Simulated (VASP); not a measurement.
# LaS3 (P6/mmm) in VASP: further runs, part 2 of 2

VASP 6.6.1. The steps go on from the part before.

**3. Single point, PBE**

This run uses another cell than the first one, of 28.41 Å³/atom.

The input, INCAR:

```
  PREC = Accurate
  ENCUT = 520
  EDIFF = 1E-6
  ISMEAR = 0
  SIGMA = 0.1
  LREAL = False
  LASPH = True
  NELM = 60
  ALGO = Normal
  ISIF = 2
  LWAVE = False
  LCHARG = False
  GGA = PE
  NBANDS = 22
```

The input, KPOINTS:

```
Automatic mesh
0
Gamma
  6 6 4
```

The input, POSCAR:

```
LaS3
1.0
    4.3982475900      0.0000000000      0.0000000000
   -2.1991237900      3.8089941400      0.0000000000
    0.0000000000      0.0000000000      6.7832188900
La S
1 3
Direct
    0.0000000000      0.0000000000      0.5000000000
    0.3333333300      0.6666666700      0.0000000000
    0.6666666700      0.3333333300      0.0000000000
    0.0000000000      0.0000000000      0.0000000000
```

Potentials or basis: VASP PAW PBE potentials, release 64 (La, S).

Run with:

```bash
$ cat potpaw_PBE.64/La/POTCAR potpaw_PBE.64/S/POTCAR > POTCAR
$ mpirun -np 1 vasp_std > vasp.out
```

Wall time 2.2 min (1 thread of Oxide Virtual Turin-like, shared host); peak memory 0.24 GiB.

It converged, with:

```yaml
Free_energy: -15.3648 eV
Pressure: -1.6 GPa
Band_gap_on_the_k_mesh: zero (an odd number of electrons rules out a gap without spin polarisation)
```

Stress tensor (GPa, compression positive):
```
  2.79   0.00   0.00
  0.00   2.79   0.00
  0.00   0.00 -10.45
```

Levels at points of the mesh, in eV from the Fermi level:
| k point | band 12 | band 13 | band 14 | band 15 | band 16 | band 17 | band 18 | band 19 |
| --- | --- | --- | --- | --- | --- | --- | --- | --- |
| (0.00, 0.00, 0.00) | -5.89 | -2.01 | -1.21 | -0.65 | 0.33 | 0.45 | 0.45 | 0.52 |
| (0.50, 0.00, 0.00) | -2.12 | -1.68 | -0.81 | 0.10 | 0.21 | 0.38 | 0.44 | 0.47 |
| (0.00, 0.00, 0.50) | -5.88 | -2.07 | -0.73 | -0.70 | 0.38 | 0.39 | 0.46 | 0.46 |
| (0.50, 0.00, 0.50) | -2.11 | -2.02 | -0.24 | 0.11 | 0.20 | 0.27 | 0.37 | 0.40 |

Caveat: the stress differs along the axes, from -10 to 3 GPa; spin-orbit coupling is left out, which moves the levels of the heavy elements; an odd number of electrons without spin polarisation forces a metal; a magnetic or distorted state may lie lower.

**4. Relaxation of cell and atoms, PBE**

This run uses another cell than the first one, of 28.41 Å³/atom.

The input, INCAR:

```
SYSTEM = LaS3
  PREC = Accurate
  ENCUT = 600
  EDIFF = 1E-6
  ISMEAR = 0
  SIGMA = 0.1
  LREAL = .FALSE.
  LASPH = .TRUE.
  NELM = 60
  ALGO = Normal
  ISIF = 3
  LWAVE = .FALSE.
  LCHARG = .FALSE.
  GGA = PE
  IBRION = 2
  NSW = 90
  EDIFFG = -0.04
```

The input, KPOINTS:

```
Automatic mesh
0
G
  6 6 4
  0 0 0
```

POSCAR is that of step 3.

Run with:

```bash
$ cat potpaw_PBE.64/La/POTCAR potpaw_PBE.64/S/POTCAR > POTCAR
$ mpirun -np 1 vasp_std > vasp.out
```

Run time: 14 min. Hardware: 1 thread of Oxide Virtual Turin-like, shared host; peak memory 0.27 GiB.

Results (log left out):

```yaml
Free_energy: -17.4935 eV
Relaxed_volume: 27.67 Å³/atom
Relaxed_cell: a = 4.978 Å, b = 4.978 Å, c = 5.156 Å, α = 90.00°, β = 90.00°, γ = 120.00°
Space_group_after_relaxing_to_0.1_Å: P6/mmm (No. 191)
Energy_gained_by_relaxing: 531.9 meV/atom
Ionic_steps: 11
Pressure_after_relaxing: -0.1 GPa
Band_gap_on_the_k_mesh: zero (an odd number of electrons rules out a gap without spin polarisation)
```

The path:
| step | energy change (eV) | largest force (eV/Å) | pressure (GPa) | volume (Å³) |
| --- | --- | --- | --- | --- |
| 1 | 0.0000 | 0.0000 | -1.62 | 113.64 |
| 2 | -0.7865 | 0.0000 | -2.76 | 108.50 |
| 3 | 0.8349 | 0.0000 | 24.38 | 87.71 |
| 4 | -1.3359 | 0.0000 | -1.74 | 104.71 |
| 5 | -1.8630 | 0.0000 | 6.57 | 96.86 |
| 6 | -1.8812 | 0.0000 | 4.42 | 98.18 |
| 7 | -1.8812 | 0.0000 | 5.18 | 97.69 |
| 8 | -2.0283 | 0.0000 | 2.19 | 110.07 |
| 9 | -2.0755 | 0.0000 | 2.73 | 106.20 |
| 10 | -2.0026 | 0.0000 | -3.53 | 118.07 |
| 11 | -2.1274 | 0.0000 | -0.10 | 110.67 |

Final structure:
```
La S
1.0
     4.97822    0.00000    0.00000
    -2.48911    4.31127    0.00000
     0.00000    0.00000    5.15642
La S
1 3
Direct
  0.00000 0.00000 0.50000
  0.33333 0.66667 0.00000
  0.66667 0.33333 0.00000
  0.00000 0.00000 0.00000
```

Levels at points of the mesh, in eV from the Fermi level:
| k point | band 12 | band 13 | band 14 | band 15 | band 16 | band 17 | band 18 |
| --- | --- | --- | --- | --- | --- | --- | --- |
| (0.00, 0.00, 0.00) | -3.62 | -1.39 | -1.00 | -0.50 | 1.22 | 1.22 | 1.22 |
| (0.50, 0.00, 0.00) | -2.28 | -1.54 | -0.33 | -0.06 | 0.24 | 0.45 | 0.88 |
| (0.00, 0.00, 0.50) | -3.94 | -3.51 | -1.32 | 0.96 | 0.96 | 1.36 | 1.40 |
| (0.50, 0.00, 0.50) | -2.68 | -2.28 | -0.46 | 0.04 | 0.26 | 1.25 | 1.40 |

Caveat: a cell axis changed by over 15 % at a fixed basis, so the end point is rough; spin-orbit coupling is left out, which moves the levels of the heavy elements; an odd number of electrons without spin polarisation forces a metal; a magnetic or distorted state may lie lower.

**5. Single point, PBE**

This run uses another cell than the first one, of 27.46 Å³/atom.

The input, INCAR:

```
SYSTEM = LaS3
ALGO = Fast
EDIFF = 1E-6
ENCUT = 520
GGA = PE
ISIF = 2
ISMEAR = 0
LASPH = .True.
LCHARG = .False.
LREAL = .False.
LWAVE = .False.
NBANDS = 22
NELM = 60
PREC = Accurate
SIGMA = 0.1
```

The input, KPOINTS:

```
k-points
0
Gamma
  12 12 10
  0 0 0
```

The input, POSCAR:

```
LaS3
1.0
    4.9535660874      0.0000000000      0.0000000000
   -2.4767830437      4.2899140710      0.0000000000
    0.0000000000      0.0000000000      5.1684250071
La S
1 3
Direct
    0.0000000000      0.0000000000      0.5000000000
    0.3333333333      0.6666666667      0.0000000000
    0.6666666667      0.3333333333      0.0000000000
    0.0000000000      0.0000000000      0.0000000000
```

Run with:

```bash
$ cat potpaw_PBE.64/La/POTCAR potpaw_PBE.64/S/POTCAR > POTCAR
$ mpirun -np 1 vasp_std > vasp.out
```

Wall time 22 min (1 thread of Oxide Virtual Turin-like, shared host); peak memory 0.43 GiB.

It converged, with:

- Free energy: -17.5020 eV
- Pressure: -0.1 GPa
- Band gap on the k mesh: zero (an odd number of electrons rules out a gap without spin polarisation)

Stress tensor (GPa, compression positive):
```
-0.04  0.00  0.00
 0.00 -0.04  0.00
 0.00  0.00 -0.19
```

Levels at points of the mesh, in eV from the Fermi level:
| k point | band 12 | band 13 | band 14 | band 15 | band 16 | band 17 | band 18 | band 19 |
| --- | --- | --- | --- | --- | --- | --- | --- | --- |
| (0.00, 0.00, 0.00) | -3.81 | -1.54 | -1.11 | -0.67 | 1.07 | 1.09 | 1.22 | 1.25 |
| (0.50, 0.00, 0.00) | -2.45 | -1.69 | -0.44 | -0.16 | 0.15 | 0.29 | 0.75 | 1.15 |
| (0.00, 0.00, 0.50) | -4.12 | -3.63 | -1.43 | 0.82 | 1.21 | 1.22 | 1.27 | 1.27 |
| (0.50, 0.00, 0.50) | -2.82 | -2.40 | -0.56 | -0.06 | 0.18 | 1.10 | 1.17 | 1.25 |

Caveat: spin-orbit coupling is left out, which moves the levels of the heavy elements; an odd number of electrons without spin polarisation forces a metal; a magnetic or distorted state may lie lower.

**6. Relaxation of cell and atoms, PBE**

The input, INCAR:

```
SYSTEM = LaS3
ALGO = Fast
EDIFF = 1E-6
EDIFFG = -0.01
ENCUT = 600
GGA = PE
IBRION = 2
ISIF = 3
ISMEAR = 0
LASPH = .True.
LCHARG = .False.
LREAL = .False.
LWAVE = .False.
NELM = 80
NSW = 100
PREC = Accurate
SIGMA = 0.1
```

KPOINTS is that of step 5.

The input, POSCAR:

```
LaS3
1.0
    4.9687582375      0.0000000000      0.0000000000
   -2.4843791188      4.3030708590      0.0000000000
    0.0000000000      0.0000000000      5.1569331758
La S
1 3
Direct
    0.0000000000      0.0000000000      0.5000000000
    0.3333333333      0.6666666667      0.0000000000
    0.6666666667      0.3333333333      0.0000000000
    0.0000000000      0.0000000000      0.0000000000
```

Potentials or basis: VASP PAW PBE potentials, release 64 (La, S).

Run with:

```bash
$ cat potpaw_PBE.64/La/POTCAR potpaw_PBE.64/S/POTCAR > POTCAR
$ mpirun -np 1 vasp_std > vasp.out
```

Run time: 40 min. Hardware: 1 thread of Oxide Virtual Turin-like, shared host; peak memory 0.46 GiB.

Results (log left out):

```yaml
Free_energy: -17.5030 eV
Relaxed_volume: 27.44 Å³/atom
Relaxed_cell: a = 4.953 Å, b = 4.953 Å, c = 5.164 Å, α = 90.00°, β = 90.00°, γ = 120.00°
Space_group_after_relaxing_to_0.1_Å: P6/mmm (No. 191)
Energy_gained_by_relaxing: 0.2 meV/atom
Ionic_steps: 5
Pressure_after_relaxing: 0.0 GPa
Band_gap_on_the_k_mesh: zero (an odd number of electrons rules out a gap without spin polarisation)
```

Step by step:
```
step  energy change (eV)  largest force (eV/Å)  pressure (GPa)  volume (Å³)
   1              0.0000                0.0000           -0.12       110.26
   2             -0.0007                0.0000           -0.11       109.92
   3             -0.0008                0.0000           -0.10       109.96
   4             -0.0008                0.0000            0.04       109.63
   5             -0.0008                0.0000            0.00       109.74
```

Final structure:
```cif
data_structure
_symmetry_space_group_name_H-M 'P 1'
_symmetry_Int_Tables_number 1
_cell_length_a 4.9535
_cell_length_b 4.9535
_cell_length_c 5.1644
_cell_angle_alpha 90.000
_cell_angle_beta 90.000
_cell_angle_gamma 120.000
_cell_volume 109.74
loop_
_atom_site_label
_atom_site_type_symbol
_atom_site_fract_x
_atom_site_fract_y
_atom_site_fract_z
_atom_site_occupancy
La1 La 0.00000 0.00000 0.50000 1
S1 S 0.33333 0.66667 0.00000 1
S2 S 0.66667 0.33333 0.00000 1
S3 S 0.00000 0.00000 0.00000 1
```

Levels at points of the mesh, in eV from the Fermi level:
| k point | band 13 | band 14 | band 15 | band 16 | band 17 | band 18 |
| --- | --- | --- | --- | --- | --- | --- |
| (0.00, 0.00, 0.00) | -1.53 | -1.11 | -0.66 | 1.08 | 1.10 | 1.24 |
| (0.50, 0.00, 0.00) | -1.68 | -0.44 | -0.16 | 0.15 | 0.30 | 0.75 |
| (0.00, 0.00, 0.50) | -3.64 | -1.43 | 0.82 | 0.82 | 1.24 | 1.28 |
| (0.50, 0.00, 0.50) | -2.40 | -0.56 | -0.06 | 0.18 | 1.11 | 1.19 |

Caveat: spin-orbit coupling is left out, which moves the levels of the heavy elements; an odd number of electrons without spin polarisation forces a metal; a magnetic or distorted state may lie lower.

**7. Summary**

```csv
task,cell,k mesh,cutoff (eV),gap on the mesh (eV),pressure (GPa),relaxed volume (Å³/atom)
single point,"a = 4.969, b = 4.969, c = 5.157 Å, angles 90.0, 90.0, 120.0°, 4 atoms",6 × 6 × 4,520,none,0.0,-
single point,"a = 4.398, b = 4.398, c = 6.783 Å, angles 90.0, 90.0, 120.0°, 4 atoms",6 × 6 × 4,520,none,-1.6,-
relaxation of cell and atoms,"relaxed from a = 4.398, b = 4.398, c = 6.783 Å, angles 90.0, 90.0, 120.0°, 4 atoms",6 × 6 × 4,600,none,-0.1,27.67
single point,"a = 4.954, b = 4.954, c = 5.168 Å, angles 90.0, 90.0, 120.0°, 4 atoms",12 × 12 × 10,520,none,-0.1,-
relaxation of cell and atoms,"relaxed from a = 4.969, b = 4.969, c = 5.157 Å, angles 90.0, 90.0, 120.0°, 4 atoms",12 × 12 × 10,600,none,0.0,27.44
```

Alike in all rows: level PBE; potentials or basis VASP PAW PBE potentials, release 64 (La, S); no spin polarisation; smearing gaussian 0.1 eV.

Caveats: spin-orbit coupling is left out, which moves the levels of the heavy elements; an odd number of electrons without spin polarisation forces a metal; a magnetic or distorted state may lie lower; the stress differs along the axes, from -10 to 3 GPa (at least some runs); a cell axis changed by over 15 % at a fixed basis, so the end point is rough (at least some runs).

Total energies depend on the potentials used, so only differences within one code and one set of settings carry meaning.
